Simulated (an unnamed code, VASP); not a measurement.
Ca: VASP beside the unnamed code

```
Ca
1.0
     0.00000    2.67145    2.67145
     2.67145    0.00000    2.67145
     2.67145    2.67145    0.00000
Ca
1
Direct
  0.00000 0.00000 0.00000
```

Alike in both runs: task single point; functional LDA; k mesh 10 × 10 × 10; no spin polarisation.

|  | VASP | unnamed code |
| --- | --- | --- |
| version | VASP 6.6.1 | unnamed code |
| potentials or method | VASP PAW LDA potentials, release 64 (Ca_sv), cutoff 520 eV | plane waves (420 eV) with PAW, scalar-relativistic |
| occupations | methfessel-paxton of order 1, width 0.6 eV | cold, width 0.6 eV |
| valence electrons in the cell | 10 | 10 |

|  | VASP | unnamed code | unnamed code less VASP |
| --- | --- | --- | --- |
| pressure (GPa) | 0.0 | 0.0 | +0.04 |

LDA's correlation is that of Perdew and Zunger in VASP and of Perdew and Wang (1992) in the unnamed code.

Cost of the runs:

- unnamed code: 0.29 s of wall time on 2 threads of an Intel Xeon 6975P-C (Granite Rapids), started by `dft run input.yaml --threads 2 --pin off --max-ram 5120MiB --backend cpu --events-out ev --progress --plain --runs-dir out`.

Each time is that of a single run on a shared host, so it is rough. A time includes anything else that the run computed. The unnamed code was a development build.
